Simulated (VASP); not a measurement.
Set up this calculation in VASP 6.6.1, as the native input.

- Task: single point
- Functional: LDA
- Potentials or basis: VASP PAW LDA potentials, release 64 (B, N)
- Cutoff: 520 eV
- k mesh: 6 × 6 × 1
- Occupations: fermi-dirac, width 0.05 eV
- Spin: no spin polarisation
- Dipole correction: yes
- Further INCAR settings: ALGO = Normal; EDIFF = 1e-06; NBANDS = 26; NELMDL = -8

The structure of BN lies in POSCAR:

```
BN
1.0
    2.4982400000      0.0000000000      0.0000000000
   -1.2491200000      2.1635400000      0.0000000000
    0.0000000000      0.0000000000     25.9535500000
B N
4 4
Direct
    0.3333333333      0.6666666667      0.3082429957
    0.6666666667      0.3333333333      0.4360809986
    0.3333333333      0.6666666667      0.5639190014
    0.6666666667      0.3333333333      0.6917570043
    0.3333333333      0.6666666667      0.4360809986
    0.6666666667      0.3333333333      0.3082429957
    0.3333333333      0.6666666667      0.6917570043
    0.6666666667      0.3333333333      0.5639190014
```

These files were run (other wordings do the same):

INCAR

```
PREC = Accurate
ENCUT = 520
EDIFF = 1E-6
ISMEAR = -1
SIGMA = 0.05
LREAL = F
LASPH = T
NELM = 120
ALGO = Normal
ISIF = 2
LWAVE = F
LCHARG = F
LDIPOL = T
IDIPOL = 3
DIPOL = 0.5 0.5 0.500
NBANDS = 26
GGA_COMPAT = F
NELMDL = -8
```

KPOINTS

```
regular mesh
0
Gamma
  6 6 1
```

Potentials or basis: VASP PAW LDA potentials, release 64 (B, N).

Run with:

```console
$ cat potpaw_LDA.64/B/POTCAR potpaw_LDA.64/N/POTCAR > POTCAR
$ mpirun -np 1 vasp_std > vasp.out
```

Results of the run:

| Quantity | Value |
| --- | --- |
| Largest force | 0.043 eV/Å |
| Band gap on the k mesh | 4.15 eV (least direct gap 4.56 eV) |

Caveat: the k points lie up to 0.48 Å⁻¹ apart.

Run time: 60 s on 1 thread of Intel Xeon 8481C, with other jobs on the host, peak memory 0.21 GiB.
